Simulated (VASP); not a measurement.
# Yb in VASP: notebook

Yb is run at these levels: PBE; tasks: single point.

Program: VASP 6.6.1. These are calculated values, not measurements. Logs are shortened: lines on timing, memory, paths and dates and some standing lists are left out, and cuts for length are marked.

## Step 1: The cell of the first run

Symmetry: Fm-3m, No. 225, cubic system. The conventional cell has a = 5.412 Å, b = 5.412 Å, c = 5.412 Å, α = 90.00°, β = 90.00°, γ = 90.00°. Yb (site symmetry m-3m) has 12 Yb at 3.83 Å within 5.0 Å.

## Step 2: Single point, PBE, collinear spin, ferromagnetic start (39.63 Å³/atom)

INCAR

```
SYSTEM = Yb
PREC = Accurate
ENCUT = 520
EDIFF = 1E-7
ISMEAR = -1
SIGMA = 0.05
LREAL = .False.
LASPH = .True.
NELM = 150
ALGO = Fast
ISIF = 2
LWAVE = .False.
LCHARG = .False.
ISPIN = 2
MAGMOM = 1
LORBIT = 11
LMAXMIX = 6
GGA = PE
NBANDS = 22
```

KPOINTS

```
regular mesh
0
Gamma
  8 8 8
  0 0 0
```

POSCAR

```
Yb
1.0
    0.0000000000      2.7060265364      2.7060265364
    2.7060265364      0.0000000000      2.7060265364
    2.7060265364      2.7060265364      0.0000000000
Yb
1
Direct
    0.0000000000      0.0000000000      0.0000000000
```

Potentials or basis: VASP PAW PBE potentials, release 64 (Yb).

Started as:

```bash
$ cat potpaw_PBE.64/Yb/POTCAR > POTCAR
$ mpirun -np 1 vasp_std > vasp.out
```

OUTCAR:

```text
SYSTEM = Yb
   PREC = Accurate
   ENCUT = 520
   EDIFF = 1E-7
   ISMEAR = -1
   LREAL = .False.
   LASPH = .True.
   NELM = 150
   ISIF = 2
   ISPIN = 2
   LORBIT = 11
   GGA = PE

 ion  position               nearest neighbor table
   1  0.000  0.000  0.000-

  LATTYP: Found a face centered cubic cell.
 ALAT       =     5.4120530728

  Lattice vectors:

 A1 = (   0.0000000000,   2.7060265364,   2.7060265364)
 A2 = (   2.7060265364,   0.0000000000,   2.7060265364)
 A3 = (   2.7060265364,   2.7060265364,   0.0000000000)

Analysis of symmetry for initial positions (statically):
=====================================================================
 Subroutine PRICEL returns:
 Original cell was already a primitive cell.

 Routine SETGRP: Setting up the symmetry group for a
 face centered cubic supercell.

 Subroutine GETGRP returns: Found 48 space group operations
 (whereof 48 operations were pure point group operations)
 out of a pool of 48 trial point group operations.

The static configuration has the point symmetry O_h .

Analysis of symmetry for dynamics (positions and initial velocities):
=====================================================================
 Subroutine PRICEL returns:
 Original cell was already a primitive cell.

 Routine SETGRP: Setting up the symmetry group for a
 face centered cubic supercell.

 Subroutine GETGRP returns: Found 48 space group operations
 (whereof 48 operations were pure point group operations)
 out of a pool of 48 trial point group operations.

The dynamic configuration has the point symmetry O_h .

Analysis of structural, dynamic, and magnetic symmetry:
=====================================================================
 Subroutine PRICEL returns:
 Original cell was already a primitive cell.

 Routine SETGRP: Setting up the symmetry group for a
 face centered cubic supercell.

 Subroutine GETGRP returns: Found 48 space group operations
 (whereof 48 operations were pure point group operations)
 out of a pool of 48 trial point group operations.

The overall configuration has the point symmetry O_h .

 Subroutine INISYM returns: Found 48 space group operations
 (whereof 48 operations are pure point group operations),
 and found     1 'primitive' translations

----------------------------------------------------------------------------------------

                                     Primitive cell

  volume of cell :      39.6302

  direct lattice vectors                    reciprocal lattice vectors
     0.000000000  2.706026536  2.706026536    -0.184772763  0.184772763  0.184772763
     2.706026536  0.000000000  2.706026536     0.184772763 -0.184772763  0.184772763
[... 97 lines left out ...]
   EFERMI =   0.00;   METHOD = LEGACY
   ISMEAR =    -1;   SIGMA  =   0.05  broadening in eV -4-tet -1-fermi 0-gaus
   EFERMI_NEDOS =   21; number of points for ismear=-14 and -15
   IALGO  =     68    algorithm
   IMIX   =      4    mixing-type and parameters
     AMIX     =   0.40;   BMIX     =  1.00
     AMIX_MAG =   1.60;   BMIX_MAG =  1.00
  volume/ion in A,a.u.               =      39.63       267.44
  Fermi-wavevector in a.u.,A,eV,Ry     =   1.385064  2.617392 26.101450  1.918402
  Thomas-Fermi vector in A             =   2.509509
   LORBIT       =     11    0 simple, 1 ext, 2 COOP (PROOUT), +10 PAW based schemes
   GGA     = PE    functional components
   LHFCALC =     F    Hartree Fock is set to
   AEXX    =    0.0000 exact exchange contribution
   IVDW    =     0    specifies the selected vdW correction
   LEPSILON=     F    determine dielectric tensor
   LRPA    =     F    only Hartree local field effects (RPA)
 spin polarized calculation
 RMM-DIIS sequential band-by-band and
  energy-cutoff  :      520.00
  volume of cell :       39.63
 maximum number of plane-waves:      1090
   NGX = 15   NGY = 15   NGZ = 15

 number of electron      24.0000003 magnetization       0.0105914

 number of electron      24.0000003 magnetization      -0.0002564

 Free energy of the ion-electron system (eV)
  ---------------------------------------------------
  ext. energy  EPLUGINS =         0.00000000
  ---------------------------------------------------
  free energy    TOTEN  =        -3.54869752 eV

  energy without entropy =       -3.53530848  energy(sigma->0) =       -3.54200300

 E-fermi :   1.3068     XC(G=0):  -9.0241

 val. band max:        1.1703364794   @ k =  -0.3750   0.3750   0.0000
 cond. band min:       1.3438231382   @ k =  -0.3750   0.2500   0.1250
 fundamental gap:      0.1734866588
 Fermi energy:         1.3067889675

 spin component 1

 k-point     1 :       0.0000    0.0000    0.0000
  band No.  band energies     occupation
      1     -50.5133      1.00000
      2     -22.7575      1.00000
      3     -22.7575      1.00000
      4     -22.7575      1.00000
      5      -3.6660      1.00000
      6       0.8580      0.99987
[... 589 lines left out ...]
     21      12.6656      0.00000
     22      17.5176      0.00000

 [... further k-points ...]

 spin component 2

 k-point     1 :       0.0000    0.0000    0.0000
  band No.  band energies     occupation
      1     -50.5135      1.00000
      2     -22.7576      1.00000
      3     -22.7576      1.00000
      4     -22.7576      1.00000
      5      -3.6658      1.00000
      6       0.8575      0.99987
[... 589 lines left out ...]
     21      12.6658      0.00000
     22      17.5182      0.00000

 [... further k-points ...]
[... 5 lines left out ...]
  --------------------------------------------------------------------------------------
  -------------------------------------------------------------------------------------
  Total       -0.4192221     -0.4192221     -0.4192221     -0.0000000      0.0000000      0.0000000
  in kB      -16.9483945    -16.9483945    -16.9483945     -0.0000000      0.0000000      0.0000000
  external PRESSURE =     -16.9483945 kB  Pullay stress =       0.0000000 kB

 VOLUME and BASIS-vectors are now :
 -----------------------------------------------------------------------------
  energy-cutoff  :      520.00
  volume of cell :       39.63
      direct lattice vectors                 reciprocal lattice vectors
     0.000000000  2.706026536  2.706026536    -0.184772763  0.184772763  0.184772763
     2.706026536  0.000000000  2.706026536     0.184772763 -0.184772763  0.184772763
     2.706026536  2.706026536  0.000000000     0.184772763  0.184772763 -0.184772763

 POSITION                                       TOTAL-FORCE (eV/Angst)
 -----------------------------------------------------------------------------------
      0.00000      0.00000      0.00000        -0.000000      0.000000      0.000000
 -----------------------------------------------------------------------------------
    total drift:                               -0.000000     -0.000000     -0.000000

  FREE ENERGIE OF THE ION-ELECTRON SYSTEM (eV)
  ---------------------------------------------------
  free  energy   TOTEN  =        -3.5486975183 eV

  energy  without entropy=       -3.5353084801  energy(sigma->0) =       -3.54200300

 total charge

# of ion       s       p       d       f       tot
--------------------------------------------------
    1        2.216   5.982   0.222  13.640  22.060

 magnetization (x)

# of ion       s       p       d       f       tot
--------------------------------------------------
    1       -0.000   0.000   0.000  -0.000  -0.000
```

OSZICAR:

```text
N       E                     dE             d eps       ncg     rms          rms(c)
DAV:   1     0.132142258924E+03    0.13214E+03   -0.78052E+03  3568   0.712E+03
DAV:   2     0.140106171475E+02   -0.11813E+03   -0.11217E+03  3480   0.727E+02
DAV:   3    -0.763050321780E+00   -0.14774E+02   -0.14558E+02  3662   0.108E+02
DAV:   4    -0.340284472887E+01   -0.26398E+01   -0.26193E+01  4776   0.320E+01
[... 13 lines left out ...]
RMM:  59    -0.354869771734E+01   -0.43583E-06   -0.16593E-06  3584   0.250E-02    0.184E-02
RMM:  60    -0.354869746029E+01    0.25705E-06   -0.13512E-06  3711   0.269E-02    0.143E-02
RMM:  61    -0.354869745820E+01    0.20891E-08   -0.11235E-06  3541   0.200E-02    0.886E-03
RMM:  62    -0.354869751833E+01   -0.60124E-07   -0.89923E-07  3554   0.175E-02
   1 F= -.35486975E+01 E0= -.35420030E+01  d E =-.133890E-01  mag=    -0.0001
```

stdout:

```text
POSCAR found type information on POSCAR Yb
 POSCAR found :  1 types and       1 ions
 scaLAPACK will be used
 LDA part: xc-table for (Slater+PW92), standard interpolation
 POSCAR, INCAR and KPOINTS ok, starting setup
 FFT: planning ... GRIDC
 FFT: planning ... GRID_SOFT
 FFT: planning ... GRID
 WAVECAR not read
 entering main loop
WARNING in EDDRMM: call to ZHEGV failed, returncode =   8  4     19
WARNING in EDDRMM: call to ZHEGV failed, returncode =   8  4     15
WARNING in EDDRMM: call to ZHEGV failed, returncode =   8  4     19
```

Wall time 4.4 min (1 thread of Intel Xeon Platinum 8259CL at 2.50GHz (Skylake/Cascade Lake), shared host); peak memory 0.21 GiB.

Results:

```
Free energy                                           : -3.5487 eV
Pressure                                              : -1.7 GPa
Band gap on the k mesh                                : zero (filled and empty bands touch)
Net moment                                            : 0.00 μB per cell
Valence electrons inside the program's atomic spheres : Yb 22.06
```

Levels at points of the mesh, in eV from the Fermi level:
Spin up:
```tsv
k point	band 10	band 11	band 12	band 13	band 14	band 15
(0.00, 0.00, 0.00)	-0.29	-0.29	-0.29	2.75	2.75	2.75
(0.50, 0.00, 0.00)	-0.30	-0.30	-0.29	0.17	2.55	2.55
(0.50, 0.50, 0.00)	-0.32	-0.31	-0.31	0.21	1.39	6.07
```
Spin down:
| k point | band 9 | band 10 | band 11 | band 12 | band 13 | band 14 | band 15 | band 16 |
| --- | --- | --- | --- | --- | --- | --- | --- | --- |
| (0.00, 0.00, 0.00) | -0.37 | -0.29 | -0.29 | -0.29 | 2.75 | 2.75 | 2.75 | 4.67 |
| (0.50, 0.00, 0.00) | -0.38 | -0.30 | -0.30 | -0.29 | 0.17 | 2.55 | 2.55 | 6.06 |
| (0.50, 0.50, 0.00) | -0.37 | -0.32 | -0.31 | -0.31 | 0.21 | 1.39 | 6.07 | 6.47 |

Caveat: spin-orbit coupling is left out, which moves the levels of the heavy elements. The state reached can hang on the start; a lower one may exist.

## Step 3: Single point, PBE, collinear spin, ferromagnetic start (42.93 Å³/atom)

This run uses another cell than the first one, of 42.93 Å³/atom.

INCAR

```
PREC     = Accurate       # precision mode
ENCUT    = 520            # plane-wave cutoff, eV
EDIFF    = 1E-6           # SCF threshold, eV
ISMEAR   = -1             # smearing method
SIGMA    = 0.05           # smearing width, eV
LREAL    = False          # projectors in reciprocal space
LASPH    = True           # aspherical terms in the spheres
NELM     = 150            # most SCF steps
ALGO     = Normal         # electronic algorithm
ISIF     = 2              # what is computed and relaxed
LWAVE    = False          # write WAVECAR
LCHARG   = False          # write CHGCAR
ISPIN    = 2              # spin polarisation
MAGMOM   = 1              # initial moments
LORBIT   = 11             # projections on sites
LMAXMIX  = 6              # l up to which the mixer works
GGA      = PE             # functional
NBANDS   = 22             # bands
```

KPOINTS

```
Automatic mesh
0
Gamma
  8 8 8
```

POSCAR

```
Yb
1.0
    0.0000000000      2.7791975606      2.7791975606
    2.7791975606      0.0000000000      2.7791975606
    2.7791975606      2.7791975606      0.0000000000
Yb
1
Direct
    0.0000000000      0.0000000000      0.0000000000
```

Potentials or basis: VASP PAW PBE potentials, release 64 (Yb).

Started as:

```bash
$ cat potpaw_PBE.64/Yb/POTCAR > POTCAR
$ mpirun -np 1 vasp_std > vasp.out
```

Run time: 10 min. Hardware: 1 thread of Intel Xeon Platinum 8259CL at 2.50GHz (Skylake/Cascade Lake), shared host; peak memory 0.23 GiB.

Results (log left out):

```yaml
Free_energy: -3.5012 eV
Pressure: -1.1 GPa
Band_gap_on_the_k_mesh: zero (filled and empty bands overlap)
Net_moment: 0.00 μB per cell
Valence_electrons_inside_the_program's_atomic_spheres: Yb 22.04
```

Levels at points of the mesh, in eV from the Fermi level:
Spin up:
```
           k point  band 10  band 11  band 12  band 13  band 14  band 15
(0.00, 0.00, 0.00)    -0.28    -0.28    -0.28     2.69     2.69     2.69
(0.50, 0.00, 0.00)    -0.29    -0.29    -0.28     0.08     2.51     2.51
(0.50, 0.50, 0.00)    -0.31    -0.30    -0.30     0.33     1.20     5.74
```
Spin down:
```tsv
k point	band 10	band 11	band 12	band 13	band 14	band 15
(0.00, 0.00, 0.00)	-0.28	-0.28	-0.28	2.69	2.69	2.69
(0.50, 0.00, 0.00)	-0.29	-0.29	-0.28	0.08	2.51	2.51
(0.50, 0.50, 0.00)	-0.31	-0.30	-0.30	0.33	1.20	5.74
```

Caveat: spin-orbit coupling is left out, which moves the levels of the heavy elements. The state reached can hang on the start; a lower one may exist.

## Step 4: Single point, PBE, collinear spin, ferromagnetic start

This run uses another cell than the first one, of 41.28 Å³/atom.

INCAR, as its differences from that of step 3:

```diff
@@ -2,3 +2,3 @@
 ENCUT    = 520            # plane-wave cutoff, eV
-EDIFF    = 1E-6           # SCF threshold, eV
+EDIFF    = 1E-7           # SCF threshold, eV
 ISMEAR   = -1             # smearing method
```

KPOINTS

```
Automatic mesh
0
Gamma
  7 7 7
```

POSCAR

```
Yb
1.0
    0.0000000000      2.7431000000      2.7431000000
    2.7431000000      0.0000000000      2.7431000000
    2.7431000000      2.7431000000      0.0000000000
Yb
1
Direct
    0.0000000000      0.0000000000      0.0000000000
```

Started as:

```bash
$ cat potpaw_PBE.64/Yb/POTCAR > POTCAR
$ mpirun -np 1 vasp_std > vasp.out
```

Run time: 4.3 min. Hardware: 1 thread of Intel Xeon 6975P-C (Granite Rapids), shared host; peak memory 0.22 GiB.

The run converged. Its results:

* Free energy: -3.5229 eV
* Pressure: -2.2 GPa
* Band gap on the k mesh: zero (filled and empty bands touch)
* Net moment: 0.00 μB per cell
* Valence electrons inside the program's atomic spheres: Yb 22.05

Levels at points of the mesh, in eV from the Fermi level:
Spin up:
```
           k point  band 8  band 9  band 10  band 11  band 12  band 13  band 14  band 15  band 16  band 17
(0.00, 0.00, 0.00)   -0.36   -0.36    -0.29    -0.29    -0.29     2.71     2.71     2.71     4.55     4.55
```
Spin down:
```csv
k point,band 10,band 11,band 12,band 13,band 14,band 15
"(0.00, 0.00, 0.00)",-0.29,-0.29,-0.29,2.71,2.71,2.71
```

Caveat: spin-orbit coupling is left out, which moves the levels of the heavy elements. The state reached can hang on the start; a lower one may exist.

## Step 5: Single point, PBE, collinear spin, ferromagnetic start

This run uses another cell than the first one, of 38.04 Å³/atom.

INCAR

```
SYSTEM = Yb
PREC = Accurate
ENCUT = 520
EDIFF = 1E-6
ISMEAR = -1
SIGMA = 0.05
LREAL = .False.
LASPH = .True.
NELM = 150
ALGO = Fast
ISIF = 2
LWAVE = .False.
LCHARG = .True.
ISPIN = 2
MAGMOM = 1
LORBIT = 11
LMAXMIX = 6
GGA = PE
LELF = .True.
LVHAR = .True.
NBANDS = 22
```

KPOINTS

```
regular mesh
0
Gamma
  7 7 7
  0 0 0
```

POSCAR

```
Yb
1.0
    0.0000000000      2.6333760000      2.7431000000
    2.6333760000      0.0000000000      2.7431000000
    2.6333760000      2.6333760000      0.0000000000
Yb
1
Direct
    0.0000000000      0.0000000000      0.0000000000
```

Potentials or basis: VASP PAW PBE potentials, release 64 (Yb).

Started as:

```bash
$ cat potpaw_PBE.64/Yb/POTCAR > POTCAR
$ mpirun -np 1 vasp_std > vasp.out
```

OUTCAR:

```text
SYSTEM = Yb
   PREC = Accurate
   ENCUT = 520
   EDIFF = 1E-6
   ISMEAR = -1
   LREAL = .False.
   LASPH = .True.
   NELM = 150
   ISIF = 2
   ISPIN = 2
   LORBIT = 11
   GGA = PE

 ion  position               nearest neighbor table
   1  0.000  0.000  0.000-

  LATTYP: Found a body centered tetragonal cell.
 ALAT       =     3.7241560540
 C/A-ratio  =     1.4731391275

  Lattice vectors:

 A1 = (  -2.6333760000,   0.0000000000,   2.7431000000)
 A2 = (   2.6333760000,   0.0000000000,   2.7431000000)
 A3 = (   0.0000000000,   2.6333760000,  -2.7431000000)

[... 1409 lines left out ...]
  Total       -0.4632484     -0.4632484     -0.5376896      0.0000000      0.0000000     -0.0000000
  in kB      -19.5086453    -19.5086453    -22.6435667      0.0000000      0.0000000     -0.0000000
  external PRESSURE =     -20.5536191 kB  Pullay stress =       0.0000000 kB

 VOLUME and BASIS-vectors are now :
 -----------------------------------------------------------------------------
  energy-cutoff  :      520.00
  volume of cell :       38.04
      direct lattice vectors                 reciprocal lattice vectors
     0.000000000  2.633376000  2.743100000    -0.189870341  0.189870341  0.182275528
     2.633376000  0.000000000  2.743100000     0.189870341 -0.189870341  0.182275528
     2.633376000  2.633376000  0.000000000     0.189870341  0.189870341 -0.182275528

 POSITION                                       TOTAL-FORCE (eV/Angst)
 -----------------------------------------------------------------------------------
      0.00000      0.00000      0.00000        -0.000000      0.000000      0.000000
 -----------------------------------------------------------------------------------
    total drift:                               -0.000000     -0.000000     -0.000000

  FREE ENERGIE OF THE ION-ELECTRON SYSTEM (eV)
  ---------------------------------------------------
  free  energy   TOTEN  =        -3.5599684263 eV

  energy  without entropy=       -3.5438761243  energy(sigma->0) =       -3.55192228

 total charge

# of ion       s       p       d       f       tot
--------------------------------------------------
    1        2.218   5.984   0.242  13.630  22.074

 magnetization (x)

# of ion       s       p       d       f       tot
--------------------------------------------------
    1        0.000  -0.000  -0.000   0.001   0.001
```

OSZICAR:

```text
N       E                     dE             d eps       ncg     rms          rms(c)
DAV:   1     0.127589560183E+03    0.12759E+03   -0.79711E+03  5054   0.721E+03
DAV:   2     0.122551265678E+02   -0.11533E+03   -0.11004E+03  4898   0.710E+02
DAV:   3    -0.845488409235E+00   -0.13101E+02   -0.12920E+02  4808   0.101E+02
[... 40 lines left out ...]
RMM:  44    -0.355994672383E+01   -0.12676E-04   -0.61384E-05  5890   0.107E-01    0.175E-01
RMM:  45    -0.355995896783E+01   -0.12244E-04   -0.22730E-05  5625   0.925E-02    0.157E-01
RMM:  46    -0.355996403222E+01   -0.50644E-05   -0.17338E-05  5177   0.765E-02    0.125E-01
RMM:  47    -0.355996626570E+01   -0.22335E-05   -0.13106E-05  4979   0.655E-02    0.878E-02
RMM:  48    -0.355996786647E+01   -0.16008E-05   -0.99307E-06  5031   0.736E-02    0.445E-02
RMM:  49    -0.355996842628E+01   -0.55981E-06   -0.54356E-06  4799   0.494E-02
   1 F= -.35599684E+01 E0= -.35519223E+01  d E =-.160923E-01  mag=     0.0001
```

Run time: 2.8 min. Hardware: 1 thread of Intel Xeon 6975P-C (Granite Rapids), shared host; peak memory 0.22 GiB.

Results:

- Free energy: -3.5600 eV
- Pressure: -2.1 GPa
- Band gap on the k mesh: zero (filled and empty bands overlap)
- Net moment: 0.00 μB per cell
- Valence electrons inside the program's atomic spheres: Yb 22.07

Levels at points of the mesh, in eV from the Fermi level:
Spin up:
| k point | band 9 | band 10 | band 11 | band 12 | band 13 | band 14 | band 15 | band 16 |
| --- | --- | --- | --- | --- | --- | --- | --- | --- |
| (0.00, 0.00, 0.00) | -0.37 | -0.29 | -0.29 | -0.29 | 2.60 | 2.90 | 2.90 | 4.53 |
Spin down:
```
           k point  band 10  band 11  band 12  band 13  band 14  band 15
(0.00, 0.00, 0.00)    -0.29    -0.29    -0.29     2.60     2.89     2.90
```

Caveat: spin-orbit coupling is left out, which moves the levels of the heavy elements. The state reached can hang on the start; a lower one may exist.

## Step 6: Overview

```tsv
cell	k mesh	gap on the mesh (eV)	pressure (GPa)	moment (μB)
a = 3.827 Å, angles 60.0°, 1 atom	8 × 8 × 8	none	-1.7	0.00
a = 3.930 Å, angles 60.0°, 1 atom	8 × 8 × 8	none	-1.1	0.00
a = 3.879 Å, angles 60.0°, 1 atom	7 × 7 × 7	none	-2.2	0.00
a = 3.803, b = 3.803, c = 3.724 Å, angles 60.7, 60.7, 58.6°, 1 atom	7 × 7 × 7	none	-2.1	0.00
```

Alike in all rows: task single point; level PBE; potentials or basis VASP PAW PBE potentials, release 64 (Yb); spin collinear, ferromagnetic start; cutoff (eV) 520; smearing fermi-dirac 0.05 eV.

Caveats: spin-orbit coupling is left out, which moves the levels of the heavy elements.

Total energies depend on the potentials used, so only differences within one code and one set of settings carry meaning.

The gap in the log of VASP goes by the Fermi energy; the results here count the filled bands.